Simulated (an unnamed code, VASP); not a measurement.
Sr4Ir in VASP and in the unnamed code

Contents of INCAR:

```
PREC = Accurate ; ENCUT = 600
EDIFF = 1E-6 ; ISMEAR = 0
SIGMA = 0.1 ; LREAL = False
LASPH = True ; NELM = 100
ALGO = Fast ; ISIF = 3
LWAVE = False ; LCHARG = False
GGA = PE ; IBRION = 2
NSW = 100 ; EDIFFG = -0.01
```

The input KPOINTS:

```
regular mesh
0
Gamma
  6 6 6
```

Contents of POSCAR:

```
Sr4Ir
1.0
    5.9970810240      0.0000000000      0.0000000000
    0.0000000000      5.9970810240      0.0000000000
    0.0000000000      0.0000000000      5.9970810240
Sr Ir
4 1
Direct
    0.0000000000      0.5000000000      0.5000000000
    0.5000000000      0.0000000000      0.5000000000
    0.5000000000      0.5000000000      0.0000000000
    0.0000000000      0.0000000000      0.0000000000
    0.5000000000      0.5000000000      0.5000000000
```

Input for the unnamed code:

```yaml
crystal:
  lattice:
    - [5.997081024, 0.0, 0.0]
    - [0.0, 5.997081024, 0.0]
    - [0.0, 0.0, 5.997081024]
  atoms:
    - { symbol: Sr, position: [0.0, 0.5, 0.5] }
    - { symbol: Sr, position: [0.5, 0.0, 0.5] }
    - { symbol: Sr, position: [0.5, 0.5, 0.0] }
    - { symbol: Sr, position: [0.0, 0.0, 0.0] }
    - { symbol: Ir, position: [0.5, 0.5, 0.5] }
basis:
  ecutwfc: 420
kpoints:
  mp_grid: { grid: [6, 6, 6] }
hamiltonian:
  xc: pbe
scf:
  occupations: { method: gaussian, width: 0.1 }
output:
  forces: true
  stress: true
  eigenvalues: true
  write_density: true
  write_potential: true
  elf: true
  volumetric_format: npy
relax:
  adjacent_minimum: "off"
  f_tol: 0.01
  max_steps: 80
  cell: { stress_tol: 0.05 }
```

Alike in both runs: task relaxation of cell and atoms; functional PBE; k mesh 6 × 6 × 6; occupations gaussian, width 0.1 eV; no spin polarisation.

```csv
,VASP,unnamed code
version,VASP 6.6.1,unnamed code
potentials or method,"VASP PAW PBE potentials, release 64 (Sr_sv, Ir)","scalar-relativistic, plane waves, PAW"
plane-wave cutoff (eV),600,420
valence electrons in the cell,49,57
```

```tsv
	VASP	unnamed code	unnamed code less VASP
gap on the k mesh at the Fermi level, each at its own relaxed structure (eV)	none	none	-
relaxed volume (Å³/atom)	43.14	43.03	-0.103
relaxed length of the cell vector where the two differ most in proportion (Å)	5.997	5.992	-0.0048
```

A gap of «none» marks a metal or a gap that the smearing closes. VASP's potentials hold 49 valence electrons a cell and the unnamed code's 57, so a difference there can come from the potentials and not from the codes.

Neither program's run includes spin-orbit coupling. Noted on VASP's run: the relaxation stopped at its first step, so nothing moved.

Cost of the runs:

|  | VASP | unnamed code |
| --- | --- | --- |
| wall time | not given | 31 s |
| run on | 1 core | 1 thread |
| processor | virtual AMD Turin | Arm Neoverse V2 |
| launch command | `mpirun -np 1 vasp_std > vasp.out` | `dft run input.yaml --threads 1 --pin off --max-ram 2048MiB --backend cpu --events-out ev --progress --plain --runs-dir out` |

Each time is that of a single run on a host shared with other jobs, which can slow it. The unnamed code's time covers its whole relaxation, of 3 steps. The unnamed code was a development build.
